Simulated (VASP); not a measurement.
Write the native input for VASP 6.6.1 that does the following.

* Task: single point
* Functional: LDA
* Potentials or basis: VASP PAW LDA potentials, release 64 (Mg, S)
* Cutoff: 600 eV
* k mesh: 6 × 4 × 6
* Occupations: gaussian, width 0.02 eV
* Spin: no spin polarisation
* Dipole correction: no
* Further INCAR settings: ALGO = Normal; EDIFF = 1e-06; NBANDS = 16

The structure of MgS lies in POSCAR:

```
MgS
1.0
    4.1447801360      0.0000000000      0.0000000000
    0.0000000000      5.8616042543      0.0000000000
    0.0000000000      0.0000000000      3.8102859440
Mg S
2 2
Direct
    0.0000000000      0.0000000000      0.0000000000
    0.5000000000      0.5000000000      0.4999970000
    0.5000000000      0.2500000000      0.0000000000
    0.0000000000      0.7500000000      0.4999970000
```

The input as run:

INCAR

```
PREC = Accurate ; ENCUT = 600
EDIFF = 1E-6 ; ISMEAR = 0
SIGMA = 0.02 ; LREAL = F
LASPH = T ; NELM = 120
ALGO = Normal ; ISIF = 2
LWAVE = F ; LCHARG = F
NBANDS = 16 ; GGA_COMPAT = F
```

KPOINTS

```
Automatic mesh
0
Gamma
  6 4 6
```

Potentials or basis: VASP PAW LDA potentials, release 64 (Mg, S).

The run is started by

```sh
$ cat potpaw_LDA.64/Mg/POTCAR potpaw_LDA.64/S/POTCAR > POTCAR
$ mpirun -np 1 vasp_std > vasp.out
```

It gave:

The pressure is -3.0 GPa and the largest force is 0.415 eV/Å. The band gap on the k mesh is 2.82 eV.

Caveat: the stress differs along the axes, from -7 to 1 GPa.

It took 49 s on 1 thread of Intel Xeon 8481C, with other jobs on the host, peak memory 0.23 GiB.
